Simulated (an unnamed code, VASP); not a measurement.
# Ir: VASP beside the unnamed code

```
CELL_PARAMETERS angstrom
2.63876 0.00000 0.00000
-1.31938 2.28524 0.00000
0.00000 0.00000 2.58100
ATOMIC_POSITIONS crystal
Ir 0.00000 0.00000 0.00000
```

Alike in both runs: functional r2SCAN; k mesh 24 × 24 × 22; occupations gaussian, width 0.1 eV; no spin polarisation.

The unnamed code relaxed the structure, and its values are those at the end. VASP's run is a single point on that final structure, the one shown.

|  | VASP | unnamed code |
| --- | --- | --- |
| version | VASP 6.6.1 | unnamed code |
| potentials or method | VASP PAW PBE potentials, release 64 (Ir) | scalar-relativistic, plane waves, PAW |
| plane-wave cutoff (eV) | 520 | 500 |
| valence electrons in the cell | 9 | 17 |

VASP gave:

| Item | Value |
| --- | --- |
| gap on the k mesh at the Fermi level (eV) | none |
| pressure (GPa) | 1.9 |

Question: What did the unnamed code give for the same quantities?

Answer: gap on the k mesh at the Fermi level (eV): none; pressure (GPa): 0.0.

VASP's potentials were made for PBE, not for r2SCAN. A gap of «none» marks a metal or a gap that the smearing closes. VASP's potentials hold 9 valence electrons a cell and the unnamed code's 17, so a difference there can come from the potentials and not from the codes.

Neither program's run includes spin-orbit coupling.
